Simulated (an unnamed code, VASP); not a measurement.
**Two plane-wave programs on Cu**

INCAR

```
SYSTEM = Cu
ALGO = Normal ; EDIFF = 1E-6
ENCUT = 520 ; ISIF = 2
ISMEAR = -1 ; LASPH = .TRUE.
LCHARG = .FALSE. ; LREAL = .FALSE.
LWAVE = .FALSE. ; NBANDS = 12
NELM = 100 ; PREC = Accurate
SIGMA = 0.1
```

The input KPOINTS:

```
k-points
0
G
  5 5 5
  0 0 0
```

The input POSCAR:

```
Cu
1.0
    0.0000000000      1.7588202533      1.7588202533
    1.7588202533      0.0000000000      1.7588202533
    1.7588202533      1.7588202533      0.0000000000
Cu
1
Direct
    0.0000000000      0.0000000000      0.0000000000
```

Input for the unnamed code:

```yaml
crystal:
  lattice:
    - [0.0, 1.7588202533, 1.7588202533]
    - [1.7588202533, 0.0, 1.7588202533]
    - [1.7588202533, 1.7588202533, 0.0]
  atoms:
    - { symbol: Cu, position: [0.0, 0.0, 0.0] }
hamiltonian:
  xc: lda
  pseudopotentials:
    kind: paw
    paw:
      Cu: "pseudopotentials/Cu.paw"
basis:
  ecutwfc: 420
  fft_grid_basis: typed
kpoints:
  mp_grid: { grid: [5, 5, 5], shift: [0, 0, 0] }
magnetization:
  spin_polarized: false
scf:
  occupations: { method: fermi_dirac, width: 0.1 }
  lower_state_search: "off"
output:
  stress: true
```

Alike in both runs: task single point; functional LDA; k mesh 5 × 5 × 5; occupations fermi-dirac, width 0.1 eV; no spin polarisation.

```csv
,VASP,unnamed code
version,VASP 6.6.1,unnamed code
potentials or method,"VASP PAW LDA potentials, release 64 (Cu), cutoff 520 eV","plane waves (420 eV) with PAW, scalar-relativistic"
valence electrons in the cell,11,19
```

```csv
,VASP,unnamed code,unnamed code less VASP
pressure (GPa),0.1,-0.7,-0.83
```

LDA's correlation is that of Perdew and Zunger in VASP and of Perdew and Wang (1992) in the unnamed code. VASP's potentials hold 11 valence electrons a cell and the unnamed code's 19, so a difference there can come from the potentials and not from the codes.

The k mesh is coarse, so the values compare programs but aren't converged.

Time and hardware:

- unnamed code: 0.46 s of wall time on 2 threads of an Arm Neoverse N1, started by `dft run input.yaml --threads 2 --pin off --max-ram 5120MiB --backend cpu --events-out ev --progress --plain --runs-dir out`.

Each run was timed once on a shared host, so it is rough. A time includes anything else that the run computed. The unnamed code was a development build.
